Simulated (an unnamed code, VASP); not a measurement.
**SnTeSe: VASP beside the unnamed code**

```
Sn Se Te
1.0
     3.68745    0.00000    0.00000
    -1.84372    3.19342    0.00000
     0.00000    0.00000   32.00000
Sn Se Te
1 1 1
Direct
  0.00000 0.00000 0.50738
  0.33333 0.66667 0.56003
  0.33333 0.66667 0.43259
```

Alike in both runs: functional PBE; dispersion D3(BJ); k mesh 15 × 15 × 1; occupations gaussian, width 0.1 eV; no spin polarisation.

The unnamed code relaxed the structure, and its values are those at the end. VASP's run is a single point on that final structure, the one shown.

|  | VASP | unnamed code |
| --- | --- | --- |
| version | VASP 6.6.1 | unnamed code |
| potentials or method | VASP PAW PBE potentials, release 64 (Sn_d, Se, Te), cutoff 400 eV | scalar-relativistic, plane waves, PAW |
| valence electrons in the cell | 26 | 46 |

VASP gave:

| Quantity | Value |
| --- | --- |
| gap on the k mesh at the Fermi level (eV) | none |
| rms of the force components (eV/Å) | 0.008 |

Q: What did the unnamed code give for the same quantities?

A: gap on the k mesh at the Fermi level (eV): none; rms of the force components (eV/Å): 0.000.

A gap of «none» marks a metal or a gap that the smearing closes. VASP's potentials hold 26 valence electrons a cell and the unnamed code's 46, so a difference there can come from the potentials and not from the codes.

Neither program's run includes spin-orbit coupling.

Cost of the runs:

- unnamed code: 216 s of wall time on 1 thread of an Arm Neoverse V1, started by `dft run input.yaml --threads 1 --pin off --max-ram 3072MiB --backend cpu --events-out ev --progress --plain --runs-dir out`.

Each time is that of a single run on a host shared with other jobs, which can slow it. The unnamed code's time covers its whole relaxation, of 6 steps. The unnamed code was a development build. These times show the scale of the cost.
